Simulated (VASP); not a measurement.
# Zr7Ge (P-6m2) in VASP: a series of runs, part 3 of 3

VASP 6.6.1. Earlier steps stand in the parts before.

## Step 5: Single point, PBE

INCAR

```
SYSTEM = Zr7Ge
ALGO     = Normal         ! electronic algorithm
EDIFF    = 1E-6           ! SCF threshold, eV
ENCUT    = 500            ! plane-wave cutoff, eV
GGA      = PE             ! functional
GGA_COMPAT= .FALSE.      
ISIF     = 2              ! what is computed and relaxed
ISMEAR   = 0              ! smearing method
LASPH    = .TRUE.         ! aspherical terms in the spheres
LCHARG   = .FALSE.        ! write CHGCAR
LREAL    = .FALSE.        ! projectors in reciprocal space
LWAVE    = .FALSE.        ! write WAVECAR
NBANDS   = 59             ! bands
NELM     = 120            ! most SCF steps
PREC     = Accurate       ! precision mode
SIGMA    = 0.1            ! smearing width, eV
```

KPOINTS

```
k-points
0
G
  3 3 4
  0 0 0
```

POSCAR

```
Zr7Ge
1.0
    6.3180610643      0.0000000000      0.0000000000
   -3.1590305321      5.4716013843      0.0000000000
    0.0000000000      0.0000000000      5.1034981182
Zr Ge
7 1
Direct
    0.1660871232      0.3321742464      0.0000000000
    0.1660871232      0.8339128768      0.0000000000
    0.6678257536      0.8339128768      0.0000000000
    0.9884610209      0.4942305105      0.5000000000
    0.5057694895      0.4942305105      0.5000000000
    0.5057694895      0.0115389791      0.5000000000
    0.0000000000      0.0000000000      0.5000000000
    0.6666666667      0.3333333333      0.0000000000
```

Potentials or basis: VASP PAW PBE potentials, release 64 (Zr_sv, Ge_d).

Command:

```bash
$ cat potpaw_PBE.64/Zr_sv/POTCAR potpaw_PBE.64/Ge_d/POTCAR > POTCAR
$ mpirun -np 1 vasp_std > vasp.out
```

OUTCAR:

```text
SYSTEM = Zr7Ge
   EDIFF = 1E-6
   ENCUT = 500
   GGA = PE
   ISIF = 2
   ISMEAR = 0
   LASPH = .TRUE.
   LREAL = .FALSE.
   NELM = 120
   PREC = Accurate

 ion  position               nearest neighbor table
   1  0.166  0.332  0.000-   7 3.13   7 3.13   2 3.15   3 3.15   5 3.16   5 3.16   4 3.16   4 3.16
                             8 3.16   8 3.16   2 3.17   3 3.17
   2  0.166  0.834  0.000-   7 3.13   7 3.13   1 3.15   3 3.15   4 3.16   4 3.16   6 3.16   6 3.16
                             8 3.16   8 3.16   1 3.17   3 3.17
   3  0.668  0.834  0.000-   7 3.13   7 3.13   1 3.15   2 3.15   5 3.16   5 3.16   6 3.16   6 3.16
                             8 3.16   8 3.16   1 3.17   2 3.17
   4  0.988  0.494  0.500-   6 3.05   5 3.05   8 3.10   8 3.10   2 3.16   2 3.16   1 3.16   1 3.16
                             7 3.16   7 3.16   6 3.27   5 3.27
   5  0.506  0.494  0.500-   6 3.05   4 3.05   8 3.10   8 3.10   3 3.16   3 3.16   1 3.16   1 3.16
                             7 3.16   7 3.16   6 3.27   4 3.27
   6  0.506  0.012  0.500-   5 3.05   4 3.05   8 3.10   8 3.10   2 3.16   2 3.16   3 3.16   3 3.16
                             7 3.16   7 3.16   5 3.27   4 3.27
   7  0.000  0.000  0.500-   1 3.13   1 3.13   2 3.13   2 3.13   3 3.13   3 3.13   4 3.16   6 3.16
                             5 3.16   5 3.16   4 3.16   6 3.16
   8  0.667  0.333  0.000-   6 3.10   6 3.10   4 3.10   4 3.10   5 3.10   5 3.10   3 3.16   1 3.16
                             2 3.16   2 3.16   3 3.16   1 3.16

  LATTYP: Found a hexagonal cell.
 ALAT       =     6.3180610643
 C/A-ratio  =     0.8077633417

  Lattice vectors:

 A1 = (   6.3180610643,   0.0000000000,   0.0000000000)
 A2 = (  -3.1590305321,   5.4716013843,   0.0000000000)
 A3 = (   0.0000000000,   0.0000000000,   5.1034981182)

Analysis of symmetry for initial positions (statically):
=====================================================================
 Subroutine PRICEL returns:
 Original cell was already a primitive cell.

 Routine SETGRP: Setting up the symmetry group for a
 hexagonal supercell.

 Subroutine GETGRP returns: Found 12 space group operations
 (whereof 12 operations were pure point group operations)
 out of a pool of 24 trial point group operations.

The static configuration has the point symmetry D_3h.

Analysis of symmetry for dynamics (positions and initial velocities):
=====================================================================
 Subroutine PRICEL returns:
 Original cell was already a primitive cell.

 Routine SETGRP: Setting up the symmetry group for a
 hexagonal supercell.

 Subroutine GETGRP returns: Found 12 space group operations
 (whereof 12 operations were pure point group operations)
 out of a pool of 24 trial point group operations.

The dynamic configuration has the point symmetry D_3h.

 Subroutine INISYM returns: Found 12 space group operations
 (whereof 12 operations are pure point group operations),
 and found     1 'primitive' translations

----------------------------------------------------------------------------------------

                                     Primitive cell

  volume of cell :     176.4275

  direct lattice vectors                    reciprocal lattice vectors
     6.318061064  0.000000000  0.000000000     0.158276406  0.091380926  0.000000000
    -3.159030532  5.471601384  0.000000000     0.000000000  0.182761852  0.000000000
[... 61 lines left out ...]
  0.333333  0.000000  0.500000      6.000000
  0.333333  0.333333  0.500000      2.000000
   k-points           NKPTS =      9   k-points in BZ     NKDIM =      9   number of bands    NBANDS=     59
   number of dos      NEDOS =    301   number of ions     NIONS =      8
   total plane-waves  NPLWV =  92160
   dimension x,y,z NGX =    48 NGY =   48 NGZ =   40
   dimension x,y,z NGXF=    96 NGYF=   96 NGZF=   80
   ions per type =               7   1
   NGX,Y,Z   is equivalent  to a cutoff of  12.63, 12.63, 13.03 a.u.
   NGXF,Y,Z  is equivalent  to a cutoff of  25.26, 25.26, 26.06 a.u.
 SYSTEM =  Zr7Ge
   PREC   = accura    normal or accurate (medium, high low for compatibility)
   ISTART =      0    job   : 0-new  1-cont  2-samecut
   ICHARG =      2    charge: 1-file 2-atom 10-const
   ISPIN  =      1    spin polarized calculation?
   LNONCOLLINEAR =      F non collinear calculations
   LSORBIT =      F    spin-orbit coupling
   LASPH  =      T    aspherical Exc in radial PAW
   ENCUT  =  500.0 eV  36.75 Ry    6.06 a.u.  11.52 11.52  9.30*2*pi/ulx,y,z
   NELM   =    120;   NELMIN=  2; NELMDL= -5     # of ELM steps
   EDIFF  = 0.1E-05   stopping-criterion for ELM
   LREAL  =      F    real-space projection
   EDIFFG = 0.1E-04   stopping-criterion for IOM
   NSW    =      0    number of steps for IOM
   IBRION =     -1    ionic relax: 0-MD 1-quasi-New 2-CG
   NFREE  =      0    steps in history (QN), initial steepest desc. (CG)
   ISIF   =      2    stress and relaxation
   ISYM   =      2    0-nonsym 1-usesym 2-fastsym
   POTIM  = 0.5000    time-step for ionic-motion
   TEBEG  =    0.0;   TEEND  =   0.0 temperature during run
   PSTRESS=    0.0 pullay stress
   NELECT =      98.0000    total number of electrons
   NUPDOWN=      -1.0000    fix difference up-down
   EMIN   =  10.00;   EMAX   =-10.00  energy-range for DOS
   EFERMI =   0.00;   METHOD = LEGACY
   ISMEAR =     0;   SIGMA  =   0.10  broadening in eV -4-tet -1-fermi 0-gaus
   EFERMI_NEDOS =   21; number of points for ismear=-14 and -15
   IALGO  =     38    algorithm
   IMIX   =      4    mixing-type and parameters
     AMIX     =   0.40;   BMIX     =  1.00
     AMIX_MAG =   1.60;   BMIX_MAG =  1.00
  volume/ion in A,a.u.               =      22.05       148.82
  Fermi-wavevector in a.u.,A,eV,Ry     =   1.345741  2.543082 24.640403  1.811019
  Thomas-Fermi vector in A             =   2.473629
   LORBIT       =      0    0 simple, 1 ext, 2 COOP (PROOUT), +10 PAW based schemes
   GGA     = PE    functional components
   LHFCALC =     F    Hartree Fock is set to
   AEXX    =    0.0000 exact exchange contribution
   IVDW    =     0    specifies the selected vdW correction
   LEPSILON=     F    determine dielectric tensor
   LRPA    =     F    only Hartree local field effects (RPA)
 non-spin polarized calculation
 Gauss-broadening in eV      SIGMA  =   0.10
  energy-cutoff  :      500.00
  volume of cell :      176.43
 maximum number of plane-waves:      4506
 NGX is ok and might be reduce to    48

 number of electron      98.0000011 magnetization

 Free energy of the ion-electron system (eV)
  ---------------------------------------------------
  ext. energy  EPLUGINS =         0.00000000
  ---------------------------------------------------
  free energy    TOTEN  =       -65.20410142 eV

  energy without entropy =      -65.17085877  energy(sigma->0) =      -65.18748010

 E-fermi :   9.1110     XC(G=0): -11.2379

 val. band max:        9.0259326006   @ k =   0.3333   0.0000   0.5000
 cond. band min:       9.1368207364   @ k =   0.3333   0.3333   0.5000
 fundamental gap:      0.1108881358
 Fermi energy:         9.1109807341

 k-point     1 :       0.0000    0.0000    0.0000
  band No.  band energies     occupation
      1     -39.7123      2.00000
      2     -39.5810      2.00000
      3     -39.5810      2.00000
      4     -39.5778      2.00000
      5     -39.5166      2.00000
      6     -39.5166      2.00000
[... 547 lines left out ...]
     58      10.9616      0.00000
     59      11.0248      0.00000

------------------------ aborting loop because EDIFF is reached ----------------------------------------

  FORCE on cell =-STRESS in cart. coord.  units (eV):
  Direction    XX          YY          ZZ          XY          YZ          ZX
  --------------------------------------------------------------------------------------
  -------------------------------------------------------------------------------------
  Total        0.0544492      0.0544492     -1.1524678      0.0000000      0.0000000      0.0000000
  in kB        0.4944655      0.4944655    -10.4658175      0.0000000      0.0000000      0.0000000
  external PRESSURE =      -3.1589622 kB  Pullay stress =       0.0000000 kB

 VOLUME and BASIS-vectors are now :
 -----------------------------------------------------------------------------
  energy-cutoff  :      500.00
  volume of cell :      176.43
      direct lattice vectors                 reciprocal lattice vectors
     6.318061064  0.000000000  0.000000000     0.158276406  0.091380926  0.000000000
    -3.159030532  5.471601384  0.000000000     0.000000000  0.182761852  0.000000000
     0.000000000  0.000000000  5.103498118     0.000000000  0.000000000  0.195944032

 POSITION                                       TOTAL-FORCE (eV/Angst)
 -----------------------------------------------------------------------------------
      0.00000      1.81753      0.00000         0.000000      0.028701     -0.000000
     -1.58501      4.56284      0.00000         0.024855     -0.014350     -0.000000
      1.58501      4.56284      0.00000        -0.024855     -0.014350     -0.000000
      4.68387      2.70423      2.55175        -0.017033     -0.009834      0.000000
      1.63419      2.70423      2.55175         0.017033     -0.009834      0.000000
      3.15903      0.06314      2.55175         0.000000      0.019668     -0.000000
      0.00000      0.00000      2.55175        -0.000000      0.000000      0.000000
      3.15903      1.82387      0.00000        -0.000000      0.000000      0.000000
 -----------------------------------------------------------------------------------
    total drift:                                0.000001     -0.000001      0.000000

  FREE ENERGIE OF THE ION-ELECTRON SYSTEM (eV)
  ---------------------------------------------------
  free  energy   TOTEN  =       -65.2041014165 eV

  energy  without entropy=      -65.1708587747  energy(sigma->0) =      -65.18748010
```

Run time: 1.7 min. Hardware: 1 thread of Intel Xeon 8481C, shared host; peak memory 0.32 GiB.

What came out:

```yaml
Free_energy: -65.2041 eV
Pressure: -0.3 GPa
Largest_force: 0.029 eV/Å
Band_gap_on_the_k_mesh: zero (bands 49 and 50 overlap by 1.09 eV)
```

Forces in eV/Å, atoms in the order of the input:
```
Zr   0.000  0.029  0.000
Zr   0.025 -0.014  0.000
Zr  -0.025 -0.014  0.000
Zr  -0.017 -0.010  0.000
Zr   0.017 -0.010  0.000
Zr   0.000  0.020  0.000
Zr   0.000  0.000  0.000
Ge   0.000  0.000  0.000
```

Caveat: the k points lie up to 0.38 Å⁻¹ apart, too coarse for converged energies and pressures of a metal.

## Step 6: The runs side by side

| cell | k mesh | smearing | gap on the mesh (eV) | pressure (GPa) | largest force (eV/Å) |
| --- | --- | --- | --- | --- | --- |
| a = 6.346, b = 6.346, c = 5.063 Å, angles 90.0, 90.0, 120.0°, 8 atoms, atomic positions A | 3 × 3 × 3 | gaussian 0.2 eV | none | 0.0 | 0.02 |
| a = 6.318, b = 6.318, c = 5.103 Å, angles 90.0, 90.0, 120.0°, 8 atoms, atomic positions B | 3 × 3 × 3 | gaussian 0.2 eV | none | 0.0 | 0.01 |
| a = 6.329, b = 6.329, c = 5.092 Å, angles 90.0, 90.0, 120.0°, 8 atoms, atomic positions C | 3 × 3 × 3 | gaussian 0.2 eV | none | -0.1 | 0.03 |
| a = 6.318, b = 6.318, c = 5.103 Å, angles 90.0, 90.0, 120.0°, 8 atoms, atomic positions B | 3 × 3 × 4 | gaussian 0.1 eV | none | -0.3 | 0.03 |

Alike in all rows: task single point; level PBE; potentials or basis VASP PAW PBE potentials, release 64 (Zr_sv, Ge_d); no spin polarisation; cutoff (eV) 500.

Caveats: all runs use coarse meshes.

Total energies depend on the potentials used, so only differences within one code and one set of settings carry meaning.

The gap in the log of VASP goes by the Fermi energy; the results here count the filled bands.